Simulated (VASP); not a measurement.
# SnO (P4/nmm) in VASP: further runs, part 2 of 2

VASP 6.6.1. The steps go on from the part before.

**4. Single point, PBE, non-collinear spin, zero start, spin-orbit coupling**

This run uses another cell than the first one, of 18.12 Å³/atom.

File INCAR:

```
SYSTEM = SnO
PREC = Accurate
ENCUT = 520
EDIFF = 1E-6
ISMEAR = -1
SIGMA = 0.05
LREAL = .FALSE.
LASPH = .TRUE.
NELM = 150
ALGO = Normal
ISIF = 2
LWAVE = .FALSE.
LCHARG = .FALSE.
MAGMOM = 0 0 0 0 0 0 0 0 0 0 0 0
LORBIT = 11
LSORBIT = .TRUE.
GGA_COMPAT = .FALSE.
LORBMOM = .TRUE.
GGA = PE
NBANDS = 54
```

File KPOINTS:

```
regular mesh
0
G
  7 7 6
  0 0 0
```

File POSCAR:

```
SnO
1.0
    3.8389522158      0.0000000000      0.0000000000
    0.0000000000      3.8389522158      0.0000000000
    0.0000000000      0.0000000000      4.9192779074
Sn O
2 2
Direct
    0.5000000000      0.0000000000      0.7646261400
    0.0000000000      0.5000000000      0.2353738600
    0.0000000000      0.0000000000      0.0000000000
    0.5000000000      0.5000000000      0.0000000000
```

Potentials or basis: VASP PAW PBE potentials, release 64 (Sn_d, O).

Run with:

```console
$ cat potpaw_PBE.64/Sn_d/POTCAR potpaw_PBE.64/O/POTCAR > POTCAR
$ mpirun -np 1 vasp_ncl > vasp.out
```

OUTCAR:

```text
SYSTEM = SnO
   PREC = Accurate
   ENCUT = 520
   EDIFF = 1E-6
   ISMEAR = -1
   LREAL = .FALSE.
   LASPH = .TRUE.
   NELM = 150
   ISIF = 2
   LORBIT = 11
   LSORBIT = .TRUE.
   GGA = PE

 ion  position               nearest neighbor table
   1  0.500  0.000  0.765-   3 2.24   4 2.24   4 2.24   3 2.24   2 3.57   2 3.57   2 3.57   2 3.57

   2  0.000  0.500  0.235-   3 2.24   4 2.24   3 2.24   4 2.24   1 3.57   1 3.57   1 3.57   1 3.57

   3  0.000  0.000  0.000-   1 2.24   2 2.24   2 2.24   1 2.24
   4  0.500  0.500  0.000-   1 2.24   2 2.24   1 2.24   2 2.24

  LATTYP: Found a simple tetragonal cell.
 ALAT       =     3.8389522158
 C/A-ratio  =     1.2814116016

  Lattice vectors:

 A1 = (   3.8389522158,   0.0000000000,   0.0000000000)
 A2 = (   0.0000000000,   3.8389522158,   0.0000000000)
 A3 = (   0.0000000000,   0.0000000000,   4.9192779074)

Analysis of symmetry for initial positions (statically):
=====================================================================
 Subroutine PRICEL returns:
 Original cell was already a primitive cell.

 Routine SETGRP: Setting up the symmetry group for a
 simple tetragonal supercell.

 Subroutine GETGRP returns: Found 16 space group operations
 (whereof  8 operations were pure point group operations)
 out of a pool of 16 trial point group operations.

The static configuration has the point symmetry D_2d.
 The point group associated with its full space group is D_4h.

Analysis of symmetry for dynamics (positions and initial velocities):
=====================================================================
 Subroutine PRICEL returns:
 Original cell was already a primitive cell.

 Routine SETGRP: Setting up the symmetry group for a
 simple tetragonal supercell.

 Subroutine GETGRP returns: Found 16 space group operations
 (whereof  8 operations were pure point group operations)
 out of a pool of 16 trial point group operations.

The dynamic configuration has the point symmetry D_2d.
 The point group associated with its full space group is D_4h.
[... 1548 lines left out ...]

 # of ion     p       d       tot
 ----------------------------------------
  1         0.000  -0.000   0.000
  2         0.000  -0.000   0.000
  3         0.000   0.000   0.000
  4         0.000   0.000   0.000
 ----------------------------------------
            0.000  -0.000   0.000

 orbital moment (z)

 # of ion     p       d       tot
 ----------------------------------------
  1         0.000   0.000   0.000
  2         0.000  -0.000  -0.000
  3         0.000   0.000   0.000
  4         0.000   0.000   0.000
 ----------------------------------------
            0.000   0.000   0.000

 Spin-Orbit-Coupling matrix elements

 Ion:    1  E_soc:     -0.0764585
 l=   1
     0.0000000    -0.0073883    -0.0054812
    -0.0073883     0.0000000    -0.0073883
    -0.0054812    -0.0073883     0.0000000
 l=   2
     0.0000000    -0.0012068     0.0000000    -0.0012068    -0.0047381
    -0.0012068     0.0000000    -0.0036475    -0.0011721    -0.0011763
     0.0000000    -0.0036475     0.0000000    -0.0036475     0.0000000
    -0.0012068    -0.0011721    -0.0036475     0.0000000    -0.0011763
    -0.0047381    -0.0011763     0.0000000    -0.0011763     0.0000000
 l=   3
     0.0000000     0.0000000     0.0000000     0.0000000     0.0000000     0.0000000     0.0000000
     0.0000000     0.0000000     0.0000000     0.0000000     0.0000000     0.0000000     0.0000000
     0.0000000     0.0000000     0.0000000     0.0000000     0.0000000     0.0000000     0.0000000
     0.0000000     0.0000000     0.0000000     0.0000000     0.0000000     0.0000000     0.0000000
[... 49 lines left out ...]
 l=   2
     0.0000000     0.0000000     0.0000000     0.0000000     0.0000000
     0.0000000     0.0000000     0.0000000     0.0000000     0.0000000
     0.0000000     0.0000000     0.0000000     0.0000000     0.0000000
     0.0000000     0.0000000     0.0000000     0.0000000     0.0000000
     0.0000000     0.0000000     0.0000000     0.0000000     0.0000000
 l=   3
     0.0000000     0.0000000     0.0000000     0.0000000     0.0000000     0.0000000     0.0000000
     0.0000000     0.0000000     0.0000000     0.0000000     0.0000000     0.0000000     0.0000000
     0.0000000     0.0000000     0.0000000     0.0000000     0.0000000     0.0000000     0.0000000
     0.0000000     0.0000000     0.0000000     0.0000000     0.0000000     0.0000000     0.0000000
     0.0000000     0.0000000     0.0000000     0.0000000     0.0000000     0.0000000     0.0000000
     0.0000000     0.0000000     0.0000000     0.0000000     0.0000000     0.0000000     0.0000000
     0.0000000     0.0000000     0.0000000     0.0000000     0.0000000     0.0000000     0.0000000

 total charge

# of ion       s       p       d       tot
------------------------------------------
    1        1.260   0.775  10.068  12.103
    2        1.260   0.775  10.068  12.103
    3        1.577   3.427   0.000   5.004
    4        1.577   3.427   0.000   5.004
--------------------------------------------------
tot          5.674   8.405  20.136  34.214

 magnetization (x)

# of ion       s       p       d       tot
------------------------------------------
    1        0.000   0.000   0.000   0.000
    2        0.000   0.000   0.000   0.000
    3        0.000   0.000   0.000   0.000
    4        0.000   0.000   0.000   0.000
--------------------------------------------------
tot          0.000   0.000   0.000   0.000

 magnetization (y)

# of ion       s       p       d       tot
------------------------------------------
    1        0.000   0.000  -0.000   0.000
    2        0.000   0.000   0.000   0.000
    3        0.000   0.000   0.000   0.000
    4        0.000   0.000   0.000   0.000
--------------------------------------------------
tot          0.000   0.000   0.000   0.000

 magnetization (z)

# of ion       s       p       d       tot
------------------------------------------
    1        0.000   0.000   0.000   0.000
    2        0.000   0.000   0.000   0.000
    3       -0.000   0.000   0.000  -0.000
    4        0.000   0.000   0.000   0.000
--------------------------------------------------
tot         -0.000   0.000   0.000  -0.000
```

Run time: 3.9 min. Hardware: 1 thread of Intel Xeon Platinum 8488C (Sapphire Rapids), shared host; peak memory 0.45 GiB.

What came out:

```yaml
Free_energy: -22.7880 eV
Pressure: 1.9 GPa
Largest_force: 0.184 eV/Å
Net_moment: 0.00 μB per cell
Valence_electrons_inside_the_program's_atomic_spheres: Sn 12.10; O 5.00
```

Forces in eV/Å, atoms in the order of the input:
```
Sn   0.000  0.000 -0.184
Sn   0.000  0.000  0.184
O    0.000  0.000  0.000
O    0.000  0.000  0.000
```

Moments on the atoms (μB; x, y, z):
```
Sn  0.00 0.00 0.00
Sn  0.00 0.00 0.00
O   0.00 0.00 0.00
O   0.00 0.00 0.00
```

**5. Single point, PBE, non-collinear spin, zero start, spin-orbit coupling**

This run uses another cell than the first one, of 17.77 Å³/atom.

File INCAR:

```
PREC = Accurate ; ENCUT = 520
EDIFF = 1E-6 ; ISMEAR = -1
SIGMA = 0.05 ; LREAL = False
LASPH = True ; NELM = 150
ALGO = Normal ; ISIF = 2
LWAVE = False ; LCHARG = False
LNONCOLLINEAR = True ; MAGMOM = 0 0 0 0 0 0 0 0 0 0 0 0
LORBIT = 11 ; LSORBIT = True
GGA_COMPAT = False ; LORBMOM = True
GGA = PE ; NBANDS = 54
```

File KPOINTS:

```
Automatic mesh
0
Gamma
  7 7 6
```

File POSCAR:

```
SnO
1.0
    3.8136952200      0.0000000000      0.0000000000
    0.0000000000      3.8136952200      0.0000000000
    0.0000000000      0.0000000000      4.8869133000
Sn O
2 2
Direct
    0.5000000000      0.0000000000      0.7646261400
    0.0000000000      0.5000000000      0.2353738600
    0.0000000000      0.0000000000      0.0000000000
    0.5000000000      0.5000000000      0.0000000000
```

Run with:

```console
$ cat potpaw_PBE.64/Sn_d/POTCAR potpaw_PBE.64/O/POTCAR > POTCAR
$ mpirun -np 1 vasp_ncl > vasp.out
```

Run time: 4.9 min. Hardware: 1 thread of Intel Xeon Platinum 8259CL at 2.50GHz (Skylake/Cascade Lake), shared host; peak memory 0.41 GiB.

It converged, with:

```
Free energy                                           : -22.7615 eV
Pressure                                              : 3.8 GPa
Largest force                                         : 0.459 eV/Å
Net moment                                            : 0.00 μB per cell
Valence electrons inside the program's atomic spheres : Sn 12.12; O 5.02
```

Forces in eV/Å, atoms in the order of the input:
```
Sn   0.000  0.000 -0.459
Sn   0.000  0.000  0.459
O    0.000  0.000  0.000
O    0.000  0.000  0.000
```

Stress tensor (GPa, compression positive):
```
4.09 0.00 0.00
0.00 4.09 0.00
0.00 0.00 3.22
```

Moments on the atoms (μB; x, y, z):
```
Sn  0.00 0.00 0.00
Sn  0.00 0.00 0.00
O   0.00 0.00 0.00
O   0.00 0.00 0.00
```

Caveat: the cell stands under pressure.

**6. Single point, PBE**

This run uses another cell than the first one, of 15.34 Å³/atom.

File INCAR:

```
SYSTEM = SnO
PREC = Accurate
ENCUT = 910
EDIFF = 1E-6
ISMEAR = -1
SIGMA = 0.05
LREAL = .False.
LASPH = .True.
NELM = 120
ALGO = Normal
ISIF = 2
LWAVE = .False.
LCHARG = .False.
GGA = PE
NBANDS = 28
GGA_COMPAT = .False.
```

File KPOINTS:

```
regular mesh
0
Gamma
  7 7 6
  0 0 0
```

File POSCAR:

```
SnO
1.0
    3.7469268731      0.0000000000      0.0000000000
    0.0000000000      3.7469268731      0.0000000000
    0.0000000000      0.0000000000      4.3705635881
Sn O
2 2
Direct
    0.5000000000      0.0000000000      0.7342228809
    0.0000000000      0.5000000000      0.2657771191
    0.0000000000      0.0000000000      0.0000000000
    0.5000000000      0.5000000000      0.0000000000
```

Potentials or basis: VASP PAW PBE potentials, release 64 (Sn_d, O_h).

Run with:

```console
$ cat potpaw_PBE.64/Sn_d/POTCAR potpaw_PBE.64/O_h/POTCAR > POTCAR
$ mpirun -np 1 vasp_std > vasp.out
```

It took 89 s on 1 thread of AMD EPYC 9R45 (Zen 5), shared host; peak memory 0.3 GiB.

It converged, with:

- Free energy: -22.4017 eV
- Pressure: 10.1 GPa
- Largest force: 0.079 eV/Å
- Band gap on the k mesh: zero (bands 20 and 21 overlap by 0.52 eV)

Forces on the atoms (eV/Å):
```
Sn   0.000  0.000 -0.079
Sn   0.000  0.000  0.079
O    0.000  0.000  0.000
O    0.000  0.000  0.000
```

Levels at points of the mesh, in eV from the Fermi level:
```tsv
k point	band 17	band 18	band 19	band 20	band 21	band 22	band 23	band 24
(0.00, 0.00, 0.00)	-3.69	-3.31	-3.31	0.06	2.81	4.10	4.10	5.87
(0.00, 0.00, 0.50)	-3.33	-3.33	-2.27	-2.12	1.87	2.12	2.12	3.24
```

Caveat: the cell stands under pressure; semilocal functionals underestimate gaps, and a narrow one can read as zero; spin-orbit coupling is left out, which moves the levels of the heavy elements.

**7. Overview**

| level | potentials or basis | spin | cell | cutoff (eV) | gap on the mesh (eV) | pressure (GPa) | moment (μB) | largest force (eV/Å) |
| --- | --- | --- | --- | --- | --- | --- | --- | --- |
| r2SCAN | VASP PAW PBE potentials, release 64 (Sn_d, O) | off | a = 3.788, b = 3.788, c = 4.854 Å, 4 atoms, atomic positions A | 520 | 0.42 | 2.2 | - | 0.31 |
| r2SCAN | VASP PAW PBE potentials, release 64 (Sn_d, O) | off | a = 3.814, b = 3.814, c = 4.887 Å, 4 atoms, atomic positions A | 520 | 0.51 | 0.1 | - | 0.02 |
| PBE | VASP PAW PBE potentials, release 64 (Sn_d, O) | non-collinear, zero start, SOC | a = 3.839, b = 3.839, c = 4.919 Å, 4 atoms, atomic positions A | 520 | - | 1.9 | 0.00 | 0.18 |
| PBE | VASP PAW PBE potentials, release 64 (Sn_d, O) | non-collinear, zero start, SOC | a = 3.814, b = 3.814, c = 4.887 Å, 4 atoms, atomic positions A | 520 | - | 3.8 | 0.00 | 0.46 |
| PBE | VASP PAW PBE potentials, release 64 (Sn_d, O_h) | off | a = 3.747, b = 3.747, c = 4.371 Å, 4 atoms, atomic positions B | 910 | none | 10.1 | - | 0.08 |

Alike in all rows: task single point; k mesh 7 × 7 × 6; smearing fermi-dirac 0.05 eV.

Caveats: semilocal functionals underestimate gaps, and a narrow one can read as zero (at least some runs); spin-orbit coupling is left out, which moves the levels of the heavy elements (at least some runs); the PAW data sets were made with another functional, which shifts forces and pressure a little (at least some runs); the cell stands under pressure (at least some runs).

Total energies depend on the potentials used, so only differences within one code and one set of settings carry meaning.
